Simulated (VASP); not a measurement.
Here is a VASP 6.6.1 calculation.

File INCAR:

```
PREC = Accurate
ENCUT = 520
EDIFF = 1E-7
ISMEAR = 0
SIGMA = 0.05
LREAL = F
LASPH = T
NELM = 60
ALGO = Normal
ISIF = 2
LWAVE = F
LCHARG = F
GGA = CA
NBANDS = 35
```

KPOINTS

```
regular mesh
0
Gamma
  6 6 8
```

The input POSCAR:

```
SnO2
1.0
    4.4379951872      0.0000000000      0.0000000000
    0.0000000000      5.0077012758      0.0000000000
    0.0000000000      0.0000000000      3.1900194031
Sn O
2 4
Direct
    0.5000000000      0.5000000000      0.5000000000
    0.0000000000      0.0000000000      0.0000000000
    0.3055669669      0.3065721211      0.0000000000
    0.8055669669      0.1934278789      0.5000000000
    0.1944330331      0.8065721211      0.5000000000
    0.6944330331      0.6934278789      0.0000000000
```

Potentials or basis: VASP PAW LDA potentials, release 64 (Sn_d, O).

The run is started by

```console
$ cat potpaw_LDA.64/Sn_d/POTCAR potpaw_LDA.64/O/POTCAR > POTCAR
$ mpirun -np 1 vasp_std > vasp.out
```

Problem. Predict the largest force.

Solution. 0.090 eV/Å.

Problem. What does it give for the pressure?

Solution. 1.1 GPa.

Problem. What does it give for the band gap on the k mesh?

Solution. 1.13 eV.

Stress tensor (GPa, compression positive):
```
 5.54  0.00  0.00
 0.00 -4.22  0.00
 0.00  0.00  1.91
```

Caveat: the cell differs from its parent crystal (strain -0.0600 x Voigt [1, -1, 0, 0, 0, 0]); the stress differs along the axes, from -4 to 6 GPa; spin-orbit coupling is left out, which moves the levels of the heavy elements.

A run of the LDA single point behind this (6 atoms in its input) took 59 s of wall time on one MPI rank of Intel Xeon 6975P-C (Granite Rapids). The host was shared with other jobs, which can slow a run.
